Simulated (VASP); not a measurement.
# ZnCd5Se6 (P-4m2) in VASP: single point with PBE

Aim: the single point of ZnCd5Se6 with PBE.

All numbers are computed with VASP 6.6.1; they aren't measurements. Logs are shortened: lines on timing, memory, paths and dates and some standing lists are left out, and cuts for length are marked.

**1. The cell of the first run**

The structure is tetragonal, space group P-4m2 (No. 115). Conventional cell: a = 4.315 Å, b = 4.315 Å, c = 18.444 Å, α = 90.00°, β = 90.00°, γ = 90.00°. Zn (site symmetry -4m2) has 4 Se at 2.53 Å within 3.3 Å. Cd (site symmetry 2mm) has 4 Se at 2.67 Å within 3.5 Å. Cd (site symmetry 2mm) has 4 Se at 2.67 to 2.68 Å within 3.5 Å. Cd (site symmetry -4m2) has 4 Se at 2.67 Å within 3.5 Å. Se (site symmetry 2mm) has 4 Cd at 2.67 Å within 3.5 Å. Within 3.3 Å of Se (site symmetry 2mm) lie 2 Zn at 2.53 Å and 2 Cd at 2.68 Å. Within 3.5 Å of Se (site symmetry 2mm) lie 4 Cd at 2.67 Å.

**2. Single point, PBE**

Contents of INCAR:

```
PREC     = Accurate       # precision mode
ENCUT    = 520            # plane-wave cutoff, eV
EDIFF    = 1E-7           # SCF threshold, eV
ISMEAR   = 0              # smearing method
SIGMA    = 0.02           # smearing width, eV
LREAL    = False          # projectors in reciprocal space
LASPH    = True           # aspherical terms in the spheres
NELM     = 80             # most SCF steps
ALGO     = Normal         # electronic algorithm
ISIF     = 2              # what is computed and relaxed
LWAVE    = False          # write WAVECAR
LCHARG   = False          # write CHGCAR
GGA      = PE             # functional
NBANDS   = 66             # bands
```

Contents of KPOINTS:

```
Automatic mesh
0
Gamma
  8 8 2
```

Contents of POSCAR:

```
ZnCd5Se6
1.0
    4.3154489000      0.0000000000      0.0000000000
    0.0000000000      4.3154489000      0.0000000000
    0.0000000000      0.0000000000     18.4443234000
Zn Cd Se
1 5 6
Direct
    0.0000000000      0.0000000000      0.0000000000
    0.0000000000      0.0000000000      0.6713480000
    0.5000000000      0.5000000000      0.8426820000
    0.5000000000      0.5000000000      0.1573180000
    0.0000000000      0.0000000000      0.3286520000
    0.5000000000      0.5000000000      0.5000000000
    0.5000000000      0.0000000000      0.7570150000
    0.0000000000      0.5000000000      0.9286960000
    0.5000000000      0.0000000000      0.0713040000
    0.0000000000      0.5000000000      0.2429850000
    0.5000000000      0.0000000000      0.4143260000
    0.0000000000      0.5000000000      0.5856740000
```

Potentials or basis: VASP PAW PBE potentials, release 64 (Zn, Cd, Se).

On the command line:

```console
$ cat potpaw_PBE.64/Zn/POTCAR potpaw_PBE.64/Cd/POTCAR potpaw_PBE.64/Se/POTCAR > POTCAR
$ mpirun -np 1 vasp_std > vasp.out
```

OUTCAR:

```text
PREC = Accurate
   ENCUT = 520
   EDIFF = 1E-7
   ISMEAR = 0
   LREAL = False
   LASPH = True
   NELM = 80
   ISIF = 2
   GGA = PE

 ion  position               nearest neighbor table
   1  0.000  0.000  0.000-   8 2.53   9 2.53   8 2.53   9 2.53
   2  0.000  0.000  0.671-   7 2.67   7 2.67  12 2.67  12 2.67
   3  0.500  0.500  0.843-   7 2.67   7 2.67   8 2.68   8 2.68
   4  0.500  0.500  0.157-  10 2.67  10 2.67   9 2.68   9 2.68
   5  0.000  0.000  0.329-  10 2.67  10 2.67  11 2.67  11 2.67
   6  0.500  0.500  0.500-  11 2.67  12 2.67  11 2.67  12 2.67
   7  0.500  0.000  0.757-   2 2.67   3 2.67   3 2.67   2 2.67
   8  0.000  0.500  0.929-   1 2.53   1 2.53   3 2.68   3 2.68
   9  0.500  0.000  0.071-   1 2.53   1 2.53   4 2.68   4 2.68
  10  0.000  0.500  0.243-   4 2.67   5 2.67   5 2.67   4 2.67
  11  0.500  0.000  0.414-   6 2.67   6 2.67   5 2.67   5 2.67
  12  0.000  0.500  0.586-   6 2.67   6 2.67   2 2.67   2 2.67

  LATTYP: Found a simple tetragonal cell.
 ALAT       =     4.3154489000
 C/A-ratio  =     4.2740219679

  Lattice vectors:

 A1 = (   4.3154489000,   0.0000000000,   0.0000000000)
 A2 = (   0.0000000000,   4.3154489000,   0.0000000000)
 A3 = (   0.0000000000,   0.0000000000,  18.4443234000)

Analysis of symmetry for initial positions (statically):
=====================================================================
 Subroutine PRICEL returns:
 Original cell was already a primitive cell.

 Routine SETGRP: Setting up the symmetry group for a
 simple tetragonal supercell.

 Subroutine GETGRP returns: Found  8 space group operations
 (whereof  8 operations were pure point group operations)
 out of a pool of 16 trial point group operations.

The static configuration has the point symmetry D_2d.

Analysis of symmetry for dynamics (positions and initial velocities):
=====================================================================
 Subroutine PRICEL returns:
 Original cell was already a primitive cell.

 Routine SETGRP: Setting up the symmetry group for a
 simple tetragonal supercell.

 Subroutine GETGRP returns: Found  8 space group operations
 (whereof  8 operations were pure point group operations)
 out of a pool of 16 trial point group operations.

The dynamic configuration has the point symmetry D_2d.

 Subroutine INISYM returns: Found  8 space group operations
 (whereof  8 operations are pure point group operations),
 and found     1 'primitive' translations

----------------------------------------------------------------------------------------

                                     Primitive cell

  volume of cell :     343.4905

  direct lattice vectors                    reciprocal lattice vectors
     4.315448900  0.000000000  0.000000000     0.231725603  0.000000000  0.000000000
     0.000000000  4.315448900  0.000000000     0.000000000  0.231725603  0.000000000
     0.000000000  0.000000000 18.444323400     0.000000000  0.000000000  0.054217223

  length of vectors
     4.315448900  4.315448900 18.444323400     0.231725603  0.231725603  0.054217223

  position of ions in fractional coordinates (direct lattice)
     0.000000000  0.000000000  0.000000000
     0.000000000  0.000000000  0.671348000
     0.500000000  0.500000000  0.842682000
     0.500000000  0.500000000  0.157318000
     0.000000000  0.000000000  0.328652000
     0.500000000  0.500000000  0.500000000
     0.500000000  0.000000000  0.757015000
     0.000000000  0.500000000  0.928696000
     0.500000000  0.000000000  0.071304000
     0.000000000  0.500000000  0.242985000
     0.500000000  0.000000000  0.414326000
     0.000000000  0.500000000  0.585674000

  ion indices of the primitive-cell ions
   primitive index   ion index
                 1           1
                 2           2
                 3           3
                 4           4
                 5           5
                 6           6
                 7           7
                 8           8
                 9           9
                10          10
                11          11
                12          12

----------------------------------------------------------------------------------------

 KPOINTS: Automatic mesh

Automatic generation of k-mesh.
 Grid dimensions read from file:
 generate k-points for:    8    8    2

 Generating k-lattice:

  Cartesian coordinates                     Fractional coordinates (reciprocal lattice)
     0.028965700  0.000000000  0.000000000     0.125000000  0.000000000  0.000000000
     0.000000000  0.028965700  0.000000000     0.000000000  0.125000000  0.000000000
     0.000000000  0.000000000  0.027108612     0.000000000  0.000000000  0.500000000

  Length of vectors
     0.028965700  0.028965700  0.027108612

  Shift w.r.t. Gamma in fractional coordinates (k-lattice)
     0.000000000  0.000000000  0.000000000

 Subroutine IBZKPT returns following result:
 ===========================================

 Found     30 irreducible k-points:

 Following reciprocal coordinates:
            Coordinates               Weight
  0.000000  0.000000  0.000000      1.000000
  0.125000  0.000000  0.000000      4.000000
  0.250000  0.000000  0.000000      4.000000
  0.375000  0.000000  0.000000      4.000000
  0.500000  0.000000  0.000000      2.000000
  0.125000  0.125000  0.000000      4.000000
[... 16 lines left out ...]
  0.375000  0.125000  0.500000      8.000000
  0.500000  0.125000  0.500000      4.000000
 [... further k-points ...]
   k-points           NKPTS =     30   k-points in BZ     NKDIM =     30   number of bands    NBANDS=     66
   number of dos      NEDOS =    301   number of ions     NIONS =     12
   total plane-waves  NPLWV = 143360
   dimension x,y,z NGX =    32 NGY =   32 NGZ =  140
   dimension x,y,z NGXF=    64 NGYF=   64 NGZF=  280
   ions per type =               1   5   6
   NGX,Y,Z   is equivalent  to a cutoff of  12.33, 12.33, 12.62 a.u.
   NGXF,Y,Z  is equivalent  to a cutoff of  24.66, 24.66, 25.24 a.u.
 SYSTEM =  unknown system
   PREC   = accura    normal or accurate (medium, high low for compatibility)
   ISTART =      0    job   : 0-new  1-cont  2-samecut
   ICHARG =      2    charge: 1-file 2-atom 10-const
   ISPIN  =      1    spin polarized calculation?
   LNONCOLLINEAR =      F non collinear calculations
   LSORBIT =      F    spin-orbit coupling
   LASPH  =      T    aspherical Exc in radial PAW
   ENCUT  =  520.0 eV  38.22 Ry    6.18 a.u.   8.02  8.02 34.29*2*pi/ulx,y,z
   NELM   =     80;   NELMIN=  2; NELMDL= -5     # of ELM steps
   EDIFF  = 0.1E-06   stopping-criterion for ELM
   LREAL  =      F    real-space projection
   EDIFFG = 0.1E-05   stopping-criterion for IOM
   NSW    =      0    number of steps for IOM
   IBRION =     -1    ionic relax: 0-MD 1-quasi-New 2-CG
   NFREE  =      0    steps in history (QN), initial steepest desc. (CG)
   ISIF   =      2    stress and relaxation
   ISYM   =      2    0-nonsym 1-usesym 2-fastsym
   POTIM  = 0.5000    time-step for ionic-motion
   TEBEG  =    0.0;   TEEND  =   0.0 temperature during run
   PSTRESS=    0.0 pullay stress
   NELECT =     108.0000    total number of electrons
   NUPDOWN=      -1.0000    fix difference up-down
   EMIN   =  10.00;   EMAX   =-10.00  energy-range for DOS
   EFERMI =   0.00;   METHOD = LEGACY
   ISMEAR =     0;   SIGMA  =   0.02  broadening in eV -4-tet -1-fermi 0-gaus
   EFERMI_NEDOS =   21; number of points for ismear=-14 and -15
   IALGO  =     38    algorithm
   IMIX   =      4    mixing-type and parameters
     AMIX     =   0.40;   BMIX     =  1.00
     AMIX_MAG =   1.60;   BMIX_MAG =  1.00
  volume/ion in A,a.u.               =      28.62       193.17
  Fermi-wavevector in a.u.,A,eV,Ry     =   1.113212  2.103666 16.860895  1.239241
  Thomas-Fermi vector in A             =   2.249794
   LORBIT       =      0    0 simple, 1 ext, 2 COOP (PROOUT), +10 PAW based schemes
   GGA     = PE    functional components
   LHFCALC =     F    Hartree Fock is set to
   AEXX    =    0.0000 exact exchange contribution
   IVDW    =     0    specifies the selected vdW correction
   LEPSILON=     F    determine dielectric tensor
   LRPA    =     F    only Hartree local field effects (RPA)
 non-spin polarized calculation
 Gauss-broadening in eV      SIGMA  =   0.02
  energy-cutoff  :      520.00
  volume of cell :      343.49
 maximum number of plane-waves:      9328
   NGX = 17   NGY = 17   NGZ = 69

 number of electron     107.9999991 magnetization

 Free energy of the ion-electron system (eV)
  ---------------------------------------------------
  ext. energy  EPLUGINS =         0.00000000
  ---------------------------------------------------
  free energy    TOTEN  =       -33.43416433 eV

  energy without entropy =      -33.43416433  energy(sigma->0) =      -33.43416433

 E-fermi :   0.7980     XC(G=0):  -8.7268

 val. band max:        0.6668016008   @ k =   0.0000   0.0000   0.0000
 cond. band min:       1.2091244351   @ k =   0.0000   0.0000   0.0000
 fundamental gap:      0.5423228343
 Fermi energy:         0.7979621174

 k-point     1 :       0.0000    0.0000    0.0000
  band No.  band energies     occupation
      1     -11.8452      2.00000
      2     -11.6410      2.00000
      3     -11.5834      2.00000
      4     -11.3968      2.00000
      5     -11.3505      2.00000
      6     -11.2388      2.00000
[... 58 lines left out ...]
     65       5.5827      0.00000
     66       6.5798      0.00000

 k-point     2 :       0.1250    0.0000    0.0000
  band No.  band energies     occupation
      1     -11.8045      2.00000
      2     -11.6118      2.00000
      3     -11.5582      2.00000
      4     -11.3861      2.00000
      5     -11.3434      2.00000
      6     -11.2411      2.00000
[... 58 lines left out ...]
     65       5.8885      0.00000
     66       6.3495      0.00000

 k-point     3 :       0.2500    0.0000    0.0000
  band No.  band energies     occupation
      1     -11.6953      2.00000
      2     -11.5359      2.00000
      3     -11.4940      2.00000
      4     -11.3630      2.00000
      5     -11.3311      2.00000
      6     -11.2557      2.00000
[... 1438 lines left out ...]
     65       6.5993      0.00000
     66       6.7284      0.00000

 k-point    24 :       0.5000    0.1250    0.5000
  band No.  band energies     occupation
      1     -11.4239      2.00000
      2     -11.3662      2.00000
      3     -11.3474      2.00000
      4     -11.3471      2.00000
      5     -11.3462      2.00000
      6     -11.3461      2.00000
[... 58 lines left out ...]
     65       6.6288      0.00000
     66       6.6374      0.00000

 [... further k-points ...]

------------------------ aborting loop because EDIFF is reached ----------------------------------------

  FORCE on cell =-STRESS in cart. coord.  units (eV):
  Direction    XX          YY          ZZ          XY          YZ          ZX
  --------------------------------------------------------------------------------------
  -------------------------------------------------------------------------------------
  Total        0.5387178      0.5387178      0.5647278      0.0000000      0.0000000      0.0000000
  in kB        2.5127961      2.5127961      2.6341169      0.0000000      0.0000000      0.0000000
  external PRESSURE =       2.5532363 kB  Pullay stress =       0.0000000 kB

 VOLUME and BASIS-vectors are now :
 -----------------------------------------------------------------------------
  energy-cutoff  :      520.00
  volume of cell :      343.49
      direct lattice vectors                 reciprocal lattice vectors
     4.315448900  0.000000000  0.000000000     0.231725603  0.000000000  0.000000000
     0.000000000  4.315448900  0.000000000     0.000000000  0.231725603  0.000000000
     0.000000000  0.000000000 18.444323400     0.000000000  0.000000000  0.054217223

 POSITION                                       TOTAL-FORCE (eV/Angst)
 -----------------------------------------------------------------------------------
      0.00000      0.00000      0.00000         0.000000     -0.000000      0.000000
      0.00000      0.00000     12.38256         0.000000     -0.000000     -0.000304
      2.15772      2.15772     15.54270        -0.000000      0.000000     -0.002136
      2.15772      2.15772      2.90162        -0.000000      0.000000      0.002136
      0.00000      0.00000      6.06176        -0.000000     -0.000000      0.000304
      2.15772      2.15772      9.22216        -0.000000     -0.000000      0.000000
      2.15772      0.00000     13.96263        -0.000000     -0.000000      0.000625
      0.00000      2.15772     17.12917        -0.000000     -0.000000      0.017261
      2.15772      0.00000      1.31515        -0.000000     -0.000000     -0.017261
      0.00000      2.15772      4.48169        -0.000000     -0.000000     -0.000625
      2.15772      0.00000      7.64196        -0.000000     -0.000000     -0.000425
      0.00000      2.15772     10.80236        -0.000000     -0.000000      0.000425
 -----------------------------------------------------------------------------------
    total drift:                                0.000000     -0.000000      0.000000

  FREE ENERGIE OF THE ION-ELECTRON SYSTEM (eV)
  ---------------------------------------------------
  free  energy   TOTEN  =       -33.4341643258 eV

  energy  without entropy=      -33.4341643258  energy(sigma->0) =      -33.43416433
```

Run time: 14 min. Hardware: 1 thread of Intel Xeon 8481C, shared host; peak memory 0.73 GiB.

Results:

```
Free energy            : -33.4342 eV
Pressure               : 0.3 GPa
Largest force          : 0.017 eV/Å
Band gap on the k mesh : 0.54 eV
```

Forces on the atoms (eV/Å):
```
Zn   0.000  0.000  0.000
Cd   0.000  0.000  0.000
Cd   0.000  0.000 -0.002
Cd   0.000  0.000  0.002
Cd   0.000  0.000  0.000
Cd   0.000  0.000  0.000
Se   0.000  0.000  0.001
Se   0.000  0.000  0.017
Se   0.000  0.000 -0.017
Se   0.000  0.000 -0.001
Se   0.000  0.000  0.000
Se   0.000  0.000  0.000
```

Levels at points of the mesh, in eV from the valence-band top:
```tsv
k point	band 51	band 52	band 53	band 54	band 55	band 56	band 57	band 58
(0.00, 0.00, 0.00)	-0.47	-0.07	0.00	0.00	0.54	2.35	2.38	3.23
(0.50, 0.00, 0.00)	-0.64	-0.64	-0.63	-0.63	2.50	2.65	2.66	2.71
(0.50, 0.50, 0.00)	-1.78	-1.74	-1.74	-1.70	3.19	3.19	3.55	3.69
(0.00, 0.00, 0.50)	-0.18	-0.18	-0.12	-0.12	1.34	1.36	3.03	3.14
(0.50, 0.00, 0.50)	-0.64	-0.64	-0.63	-0.63	2.25	2.34	3.12	3.30
(0.50, 0.50, 0.50)	-1.85	-1.81	-1.81	-1.76	3.50	3.50	3.54	3.54
```

Caveat: semilocal functionals underestimate gaps, and a narrow one can read as zero.
